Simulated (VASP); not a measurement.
Set up this calculation in VASP 6.6.1, as the native input.

| Item | Value |
| --- | --- |
| Task | single point |
| Functional | PBE |
| Potentials or basis | VASP PAW PBE potentials, release 64 (Ni) |
| Cutoff | 520 eV |
| k mesh | 22 × 22 × 22 |
| Occupations | gaussian, width 0.05 eV |
| Spin | no spin polarisation |
| Dipole correction | no |
| Further INCAR settings | ALGO = Normal; EDIFF = 1e-06; NBANDS = 11 |

The structure of Ni lies in POSCAR:

```
Ni
1.0
    0.0000000000      1.7436505052      1.7436505052
    1.7436505052      0.0000000000      1.7436505052
    1.7436505052      1.7436505052      0.0000000000
Ni
1
Direct
    0.0000000000      0.0000000000      0.0000000000
```

The input as run:

INCAR

```
SYSTEM = Ni
PREC     = Accurate       ! precision mode
ENCUT    = 520            ! plane-wave cutoff, eV
EDIFF    = 1E-6           ! SCF threshold, eV
ISMEAR   = 0              ! smearing method
SIGMA    = 0.05           ! smearing width, eV
LREAL    = .FALSE.        ! projectors in reciprocal space
LASPH    = .TRUE.         ! aspherical terms in the spheres
NELM     = 80             ! most SCF steps
ALGO     = Normal         ! electronic algorithm
ISIF     = 2              ! what is computed and relaxed
LWAVE    = .FALSE.        ! write WAVECAR
LCHARG   = .FALSE.        ! write CHGCAR
GGA      = PE             ! functional
NBANDS   = 11             ! bands
```

KPOINTS

```
regular mesh
0
G
  22 22 22
  0 0 0
```

Potentials or basis: VASP PAW PBE potentials, release 64 (Ni).

Launch:

```bash
$ cat potpaw_PBE.64/Ni/POTCAR > POTCAR
$ mpirun -np 1 vasp_std > vasp.out
```

It gave:

| Property | Result |
| --- | --- |
| Pressure | 4.3 GPa |
| Band gap on the k mesh | zero (bands 5 and 6 overlap by 1.00 eV) |

Caveat: the cell stands under pressure; the run has no spin polarisation.

Wall time 32 s on 1 thread of Intel Xeon 8259CL, with other jobs on the host, peak memory 0.15 GiB.
